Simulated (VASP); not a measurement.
Wanted: the native input for a VASP 6.6.1 run.

* Task: single point
* Functional: PBE
* Potentials or basis: VASP PAW PBE potentials, release 64 (Se, Ta_pv)
* Cutoff: 400 eV
* k mesh: 12 × 12 × 1
* Occupations: gaussian, width 0.05 eV
* Spin: no spin polarisation
* Dipole correction: yes
* Further INCAR settings: ALGO = Normal; EDIFF = 1e-06; NBANDS = 18; NELMDL = -8

The structure of TaSe2 lies in POSCAR:

```
TaSe2
1.0
    3.4711798160      0.0000000000      0.0000000000
   -1.7355899080      3.0061299010      0.0000000000
    0.0000000000      0.0000000000     26.7041870120
Se Ta
2 1
Direct
    0.3333333333      0.6666666667      0.4372365557
    0.3333333333      0.6666666667      0.5627634443
    0.6666666667      0.3333333333      0.5000000000
```

The input as run:

INCAR

```
  ALGO = Normal
  DIPOL = 0.5 0.5 0.500
  EDIFF = 1E-6
  ENCUT = 400
  GGA = PE
  GGA_COMPAT = F
  IDIPOL = 3
  ISIF = 2
  ISMEAR = 0
  LASPH = T
  LCHARG = F
  LDIPOL = T
  LREAL = F
  LWAVE = F
  NBANDS = 18
  NELM = 120
  NELMDL = -8
  PREC = Accurate
  SIGMA = 0.05
```

KPOINTS

```
k-points
0
Gamma
  12 12 1
```

Potentials or basis: VASP PAW PBE potentials, release 64 (Se, Ta_pv).

The run is started by

```sh
$ cat potpaw_PBE.64/Se/POTCAR potpaw_PBE.64/Ta_pv/POTCAR > POTCAR
$ mpirun -np 1 vasp_std > vasp.out
```

Results of the run:

```
Largest force : 0.030 eV/Å
```

Run time: 2.3 min on 1 thread of Intel(R) Xeon(R) Platinum 8259CL CPU @ 2.50GHz (Skylake/Cascade Lake) (shared host), peak memory 0.33 GiB.
